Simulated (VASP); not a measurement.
Input of a VASP 6.6.1 run:

File INCAR:

```
PREC = Accurate
ENCUT = 500
EDIFF = 1E-6
ISMEAR = -1
SIGMA = 0.06122561905347299
LREAL = False
LASPH = True
NELM = 120
ALGO = Normal
ISIF = 2
LWAVE = False
LCHARG = False
GGA = PE
NBANDS = 12
GGA_COMPAT = False
```

The input KPOINTS:

```
Automatic mesh
0
Gamma
  52 52 52
```

The input POSCAR:

```
Cr
1.0
    0.0000000000      1.8117406411      1.8117406411
    1.8117406411      0.0000000000      1.8117406411
    1.8117406411      1.8117406411      0.0000000000
Cr
1
Direct
    0.0000000000      0.0000000000      0.0000000000
```

Potentials or basis: VASP PAW PBE potentials, release 64 (Cr_pv).

Run with:

```console
$ cat potpaw_PBE.64/Cr_pv/POTCAR > POTCAR
$ mpirun -np 1 vasp_std > vasp.out
```

Task: Predict the band gap on the k mesh.

Result: Zero (bands 6 and 7 overlap by 2.92 eV).

Task: What does it give for the pressure?

Result: -0.7 GPa.

Caveat: the run has no spin polarisation. Spin polarisation is off, so any magnetic state and its effect on volume and gap are missing.

A run of the PBE single point behind this needed 4.3 min of wall time on one MPI rank of AMD EPYC 9R14 (Zen 4). The host was shared with other jobs.
